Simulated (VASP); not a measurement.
# Ca (R-3m) in VASP: relaxation of cell and atoms with PBE

Aim: the relaxation of cell and atoms of Ca with PBE.

Program: VASP 6.6.1. These are calculated values, not measurements. Logs are shortened: lines on timing, memory, paths and dates and some standing lists are left out, and cuts for length are marked.

## 1. The cell of the first run

The typed cell holds 2 atoms: a = 5.664 Å, b = 5.664 Å, c = 5.664 Å, α = 33.61°, β = 33.61°, γ = 33.61°.

## 2. Relaxation of cell and atoms, PBE, target pressure 21 GPa, at which the enthalpy is minimised

Contents of INCAR:

```
SYSTEM = Ca
PREC = Accurate
ENCUT = 600
EDIFF = 1E-6
ISMEAR = -1
SIGMA = 0.05
LREAL = .FALSE.
LASPH = .TRUE.
NELM = 80
ALGO = Normal
ISIF = 3
LWAVE = .FALSE.
LCHARG = .FALSE.
GGA = PE
IBRION = 2
NSW = 32
EDIFFG = -0.005
PSTRESS = 210.0
```

Contents of KPOINTS:

```
Automatic mesh
0
G
  11 11 11
  0 0 0
```

Contents of POSCAR:

```
Ca
1.0
    1.6376123030     -0.9454759040      5.3389502950
    0.0000000000      1.8909518080      5.3389502950
   -1.6376123030     -0.9454759040      5.3389502950
Ca
2
Direct
    0.2500000709      0.2500000709      0.2500000709
   -0.2500000709     -0.2500000709     -0.2500000709
```

Potentials or basis: VASP PAW PBE potentials, release 64 (Ca_sv).

Command:

```bash
$ cat potpaw_PBE.64/Ca_sv/POTCAR > POTCAR
$ mpirun -np 1 vasp_std > vasp.out
```

OUTCAR:

```text
SYSTEM = Ca
   PREC = Accurate
   ENCUT = 600
   EDIFF = 1E-6
   ISMEAR = -1
   LREAL = .FALSE.
   LASPH = .TRUE.
   NELM = 80
   ISIF = 3
   GGA = PE
   IBRION = 2
   NSW = 32
   EDIFFG = -0.005
   PSTRESS = 210.0

 ion  position               nearest neighbor table
   1  0.250  0.250  0.250-
   2  0.750  0.750  0.750-

  LATTYP: Found a trigonal (rhomboedric) cell.
 ALAT       =     5.6639287595
 COS(alpha) =     0.8328075676

  Lattice vectors:

 A1 = (   1.6376123030,  -0.9454759040,   5.3389502950)
 A2 = (   0.0000000000,   1.8909518080,   5.3389502950)
 A3 = (  -1.6376123030,  -0.9454759040,   5.3389502950)

Analysis of symmetry for initial positions (statically):
=====================================================================
 Subroutine PRICEL returns following result:

  LATTYP: Found a trigonal (rhomboedric) cell.
 ALAT       =     3.2713618615
 COS(alpha) =     0.4988179593

  Lattice vectors:

 A1 = (   1.6376123030,   0.9454759040,   2.6694774187)
 A2 = (  -1.6376123030,   0.9454759040,   2.6694728763)
 A3 = (   0.0000000000,  -1.8909518080,   2.6694774187)

   2 primitive cells build up your supercell.

 Routine SETGRP: Setting up the symmetry group for a
 trigonal (rhombohedral) supercell.

 Subroutine GETGRP returns: Found 12 space group operations
 (whereof 12 operations were pure point group operations)
 out of a pool of 12 trial point group operations.

The static configuration has the point symmetry D_3d.

Analysis of symmetry for dynamics (positions and initial velocities):
=====================================================================
 Subroutine PRICEL returns following result:

  LATTYP: Found a trigonal (rhomboedric) cell.
 ALAT       =     3.2713618615
 COS(alpha) =     0.4988179593

  Lattice vectors:

 A1 = (   1.6376123030,   0.9454759040,   2.6694774187)
 A2 = (  -1.6376123030,   0.9454759040,   2.6694728763)
 A3 = (   0.0000000000,  -1.8909518080,   2.6694774187)

   2 primitive cells build up your supercell.

 Routine SETGRP: Setting up the symmetry group for a
 trigonal (rhombohedral) supercell.

 Subroutine GETGRP returns: Found 12 space group operations
 (whereof 12 operations were pure point group operations)
 out of a pool of 12 trial point group operations.

The dynamic configuration has the point symmetry D_3d.

 Subroutine INISYM returns: Found 12 space group operations
 (whereof 12 operations are pure point group operations),
 and found     2 'primitive' translations

----------------------------------------------------------------------------------------

                                     Primitive cell

  volume of cell :      24.7993

  direct lattice vectors                    reciprocal lattice vectors
     1.637612303  0.945475904  2.669477419     0.305322399  0.176278169  0.124868456
    -1.637612303  0.945475904  2.669472876    -0.305322745  0.176278169  0.124868456
     0.000000000 -1.890951808  2.669477419    -0.000000173 -0.352556038  0.124868456

  length of vectors
     3.271361861  3.271358155  3.271361862     0.374015897  0.374016180  0.374015897

  position of ions in fractional coordinates (direct lattice)
     0.500000000  0.500000000  0.500000000

  ion indices of the primitive-cell ions
   primitive index   ion index
                 1           1

----------------------------------------------------------------------------------------

 KPOINTS: Automatic mesh

Automatic generation of k-mesh.
 Grid dimensions read from file:
 generate k-points for:   11   11   11

 Generating k-lattice:

  Cartesian coordinates                     Fractional coordinates (reciprocal lattice)
     0.027756597 -0.016025279  0.005675840     0.090909091 -0.000000000 -0.000000000
     0.000000000  0.032050558  0.005675840    -0.000000000  0.090909091 -0.000000000
    -0.027756597 -0.016025279  0.005675840    -0.000000000 -0.000000000  0.090909091

  Length of vectors
     0.032549246  0.032549246  0.032549246

  Shift w.r.t. Gamma in fractional coordinates (k-lattice)
     0.000000000  0.000000000  0.000000000

 Subroutine IBZKPT returns following result:
 ===========================================

 Found    146 irreducible k-points:

 Following reciprocal coordinates:
            Coordinates               Weight
  0.000000  0.000000  0.000000      1.000000
  0.090909  0.000000 -0.000000      6.000000
  0.181818  0.000000 -0.000000      6.000000
  0.272727  0.000000 -0.000000      6.000000
  0.363636  0.000000 -0.000000      6.000000
  0.454545  0.000000 -0.000000      6.000000
[... 16 lines left out ...]
 -0.272727  0.181818  0.000000     12.000000
 -0.181818  0.181818  0.000000      6.000000
 [... further k-points ...]
   k-points           NKPTS =    146   k-points in BZ     NKDIM =    146   number of bands    NBANDS=     14
   number of dos      NEDOS =    301   number of ions     NIONS =      2
   total plane-waves  NPLWV = 110592
   dimension x,y,z NGX =    48 NGY =   48 NGZ =   48
   dimension x,y,z NGXF=    96 NGYF=   96 NGZF=   96
   ions per type =               2
   NGX,Y,Z   is equivalent  to a cutoff of  14.09, 14.09, 14.09 a.u.
   NGXF,Y,Z  is equivalent  to a cutoff of  28.18, 28.18, 28.18 a.u.
 SYSTEM =  Ca
   PREC   = accura    normal or accurate (medium, high low for compatibility)
   ISTART =      0    job   : 0-new  1-cont  2-samecut
   ICHARG =      2    charge: 1-file 2-atom 10-const
   ISPIN  =      1    spin polarized calculation?
   LNONCOLLINEAR =      F non collinear calculations
   LSORBIT =      F    spin-orbit coupling
   LASPH  =      T    aspherical Exc in radial PAW
   ENCUT  =  600.0 eV  44.10 Ry    6.64 a.u.  11.31 11.31 11.31*2*pi/ulx,y,z
   NELM   =     80;   NELMIN=  2; NELMDL= -5     # of ELM steps
   EDIFF  = 0.1E-05   stopping-criterion for ELM
   LREAL  =      F    real-space projection
   EDIFFG = -.5E-02   stopping-criterion for IOM
   NSW    =     32    number of steps for IOM
   IBRION =      2    ionic relax: 0-MD 1-quasi-New 2-CG
   NFREE  =      1    steps in history (QN), initial steepest desc. (CG)
   ISIF   =      3    stress and relaxation
   ISYM   =      2    0-nonsym 1-usesym 2-fastsym
   POTIM  = 0.5000    time-step for ionic-motion
   TEBEG  =    0.0;   TEEND  =   0.0 temperature during run
   PSTRESS=  210.0 pullay stress
   NELECT =      20.0000    total number of electrons
   NUPDOWN=      -1.0000    fix difference up-down
   EMIN   =  10.00;   EMAX   =-10.00  energy-range for DOS
   EFERMI =   0.00;   METHOD = LEGACY
   ISMEAR =    -1;   SIGMA  =   0.05  broadening in eV -4-tet -1-fermi 0-gaus
   EFERMI_NEDOS =   21; number of points for ismear=-14 and -15
   IALGO  =     38    algorithm
   IMIX   =      4    mixing-type and parameters
     AMIX     =   0.40;   BMIX     =  1.00
     AMIX_MAG =   1.60;   BMIX_MAG =  1.00
  volume/ion in A,a.u.               =      24.80       167.35
  Fermi-wavevector in a.u.,A,eV,Ry     =   1.209470  2.285568 19.902858  1.462819
  Thomas-Fermi vector in A             =   2.345047
   LORBIT       =      0    0 simple, 1 ext, 2 COOP (PROOUT), +10 PAW based schemes
   GGA     = PE    functional components
   LHFCALC =     F    Hartree Fock is set to
   AEXX    =    0.0000 exact exchange contribution
   IVDW    =     0    specifies the selected vdW correction
   LEPSILON=     F    determine dielectric tensor
   LRPA    =     F    only Hartree local field effects (RPA)
 conjugate gradient relaxation of ions
 non-spin polarized calculation
  energy-cutoff  :      600.00
  volume of cell :       49.60
 maximum number of plane-waves:      1701
 NGX is ok and might be reduce to    48

--------------------------------------- Ionic step        1  -------------------------------------------

 number of electron      20.0000001 magnetization

 Free energy of the ion-electron system (eV)
  ---------------------------------------------------
  ext. energy  EPLUGINS =         0.00000000
  ---------------------------------------------------
  free energy    TOTEN  =        -2.28698141 eV

  energy without entropy =       -2.27771335  energy(sigma->0) =       -2.28234738

------------------------ aborting loop because EDIFF is reached ----------------------------------------

  FORCE on cell =-STRESS in cart. coord.  units (eV):
  Direction    XX          YY          ZZ          XY          YZ          ZX
  --------------------------------------------------------------------------------------
  -------------------------------------------------------------------------------------
  Total        6.5149764      6.5149764      6.5150017      0.0000000      0.0000000      0.0000000
  in kB      210.4528174    210.4528174    210.4536357      0.0000000      0.0000000      0.0000000
  external PRESSURE =       0.4530902 kB  Pullay stress =     210.0000000 kB

 VOLUME and BASIS-vectors are now :
 -----------------------------------------------------------------------------
  energy-cutoff  :      600.00
  volume of cell :       49.60
      direct lattice vectors                 reciprocal lattice vectors
     1.637612303 -0.945475904  5.338950295     0.305322572 -0.176278069  0.062434245
     0.000000000  1.890951808  5.338950295     0.000000000  0.352556138  0.062434245
    -1.637612303 -0.945475904  5.338950295    -0.305322572 -0.176278069  0.062434245

 POSITION                                       TOTAL-FORCE (eV/Angst)
 -----------------------------------------------------------------------------------
      0.00000      0.00000      4.00421         0.000000      0.000000      0.000000
      0.00000      0.00000     12.01264         0.000000      0.000000     -0.000000
 -----------------------------------------------------------------------------------
    total drift:                                0.000000      0.000000     -0.000000

  FREE ENERGIE OF THE ION-ELECTRON SYSTEM (eV)
  ---------------------------------------------------
  free  energy   TOTEN  =        -2.2869814077 eV

  energy  without entropy=       -2.2777133517  energy(sigma->0) =       -2.28234738

  enthalpy is  TOTEN    =         4.2139771553 eV   P V=        6.5009585630

--------------------------------------- Ionic step        2  -------------------------------------------

 number of electron      20.0000001 magnetization

 Free energy of the ion-electron system (eV)
  ---------------------------------------------------
  ext. energy  EPLUGINS =         0.00000000
  ---------------------------------------------------
  free energy    TOTEN  =        -2.29359106 eV

  energy without entropy =       -2.28437818  energy(sigma->0) =       -2.28898462

 E-fermi :   4.5827     XC(G=0):  -9.5827

 val. band max:        4.5809091360   @ k =   0.4545   0.4545   0.0000
 cond. band min:       4.5940767871   @ k =  -0.4545  -0.4545   0.0909
 fundamental gap:      0.0131676511
 Fermi energy:         4.5826699495

 k-point     1 :       0.0000    0.0000    0.0000
  band No.  band energies     occupation
      1     -36.4410      2.00000
      2     -36.3034      2.00000
      3     -17.9040      2.00000
      4     -17.1823      2.00000
      5     -17.1823      2.00000
      6     -17.0825      2.00000
      7     -17.0824      2.00000
      8     -17.0824      2.00000
      9      -0.1963      2.00000
     10       3.2793      2.00000
     11       5.4566      0.00000
     12       7.2756      0.00000
     13       7.2757      0.00000
     14       7.5044      0.00000

 k-point     2 :       0.0909    0.0000   -0.0000
  band No.  band energies     occupation
      1     -36.4312      2.00000
      2     -36.2992      2.00000
      3     -17.8799      2.00000
      4     -17.2301      2.00000
      5     -17.1916      2.00000
      6     -17.1381      2.00000
      7     -17.0957      2.00000
      8     -17.0919      2.00000
      9       0.0166      2.00000
     10       3.4691      2.00000
[... 362 lines left out ...]
 k-point    24 :      -0.1818    0.1818    0.0000
  band No.  band energies     occupation
      1     -36.3510      2.00000
      2     -36.2672      2.00000
      3     -17.6853      2.00000
      4     -17.5396      2.00000
      5     -17.5325      2.00000
      6     -17.3174      2.00000
      7     -17.2664      2.00000
      8     -17.1312      2.00000
      9       1.9508      2.00000
     10       4.4804      1.77093
     11       5.0854      0.00009
     12       5.8496      0.00000
     13       6.0357      0.00000
     14       7.1286      0.00000

 [... further k-points ...]
[... 5 lines left out ...]
  --------------------------------------------------------------------------------------
  -------------------------------------------------------------------------------------
  Total        6.5026259      6.5026259      6.5022178     -0.0000000     -0.0000000      0.0000000
  in kB      209.8408006    209.8408006    209.8276304     -0.0000000     -0.0000000      0.0000000
  external PRESSURE =      -0.1635895 kB  Pullay stress =     210.0000000 kB

 VOLUME and BASIS-vectors are now :
 -----------------------------------------------------------------------------
  energy-cutoff  :      600.00
  volume of cell :       49.65
      direct lattice vectors                 reciprocal lattice vectors
     1.638166027 -0.945795597  5.340758811     0.305219368 -0.176218484  0.062413104
     0.000000000  1.891591194  5.340758811     0.000000000  0.352436969  0.062413104
    -1.638166027 -0.945795597  5.340758811    -0.305219368 -0.176218484  0.062413104

 POSITION                                       TOTAL-FORCE (eV/Angst)
 -----------------------------------------------------------------------------------
      0.00000      0.00000      4.00557         0.000000      0.000000     -0.000000
      0.00000      0.00000     12.01671         0.000000      0.000000      0.000000
 -----------------------------------------------------------------------------------
    total drift:                                0.000000      0.000000     -0.000000

  FREE ENERGIE OF THE ION-ELECTRON SYSTEM (eV)
  ---------------------------------------------------
  free  energy   TOTEN  =        -2.2935910583 eV

  energy  without entropy=       -2.2843781798  energy(sigma->0) =       -2.28898462

  enthalpy is  TOTEN    =         4.2139681973 eV   P V=        6.5075592557

 reached required accuracy - stopping structural energy minimisation
```

Wall time 2.8 min (1 thread of Intel Xeon 6975P-C (Granite Rapids), shared host); peak memory 0.39 GiB.

Results:

```yaml
Free_energy: -2.2936 eV
Relaxed_volume: 24.82 Å³/atom
Relaxed_cell: a = 5.666 Å, b = 5.666 Å, c = 5.666 Å, α = 33.61°, β = 33.61°, γ = 33.61°
Space_group_after_relaxing_to_0.1_Å: Fm-3m (No. 225)
Energy_change_on_relaxing_the_run_minimises_the_enthalpy: -3.3 meV/atom
Ionic_steps: 2
Pressure_after_relaxing: 21.0 GPa
```

The path:
| step | energy change (eV) | largest force (eV/Å) | pressure (GPa) | volume (Å³) |
| --- | --- | --- | --- | --- |
| 1 | 0.0000 | 0.0000 | 21.05 | 49.60 |
| 2 | -0.0066 | 0.0000 | 20.98 | 49.65 |

Final structure:
```
CELL_PARAMETERS angstrom
1.63817 -0.94580 5.34076
0.00000 1.89159 5.34076
-1.63817 -0.94580 5.34076
ATOMIC_POSITIONS crystal
Ca 0.25000 0.25000 0.25000
Ca 0.75000 0.75000 0.75000
```

Caveat: the cell is relaxed towards a set pressure, so the run minimises the enthalpy, not the energy.
